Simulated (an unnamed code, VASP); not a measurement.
**One calculation of Zr, two programs**

```
Zr
1.0
     3.24195    0.00000    0.00000
    -1.62097    2.80761    0.00000
     0.00000    0.00000   10.48161
Zr
4
Cartesian
  1.6210 2.8076 0.0000
  0.0000 0.0000 5.2408
  0.0000 1.8717 2.6204
  1.6210 0.9359 7.8612
```

Alike in both runs: task single point; functional revPBE; k mesh 13 × 13 × 4; occupations fermi-dirac, width 0.1 eV; no spin polarisation.

|  | VASP | unnamed code |
| --- | --- | --- |
| version | VASP 6.6.1 | unnamed code |
| potentials or method | VASP PAW PBE potentials, release 64 (Zr_sv) | plane waves (420 eV) with PAW, scalar-relativistic |
| plane-wave cutoff (eV) | 520 | 420 |
| valence electrons in the cell | 48 | 48 |

|  | VASP | unnamed code | unnamed code less VASP |
| --- | --- | --- | --- |
| pressure (GPa) | 0.0 | 0.0 | +0.01 |
| traceless stress, the component that is largest in VASP (GPa) | -0.05 | -0.05 | +0.004 |

VASP's potentials were made for PBE, not for revPBE.
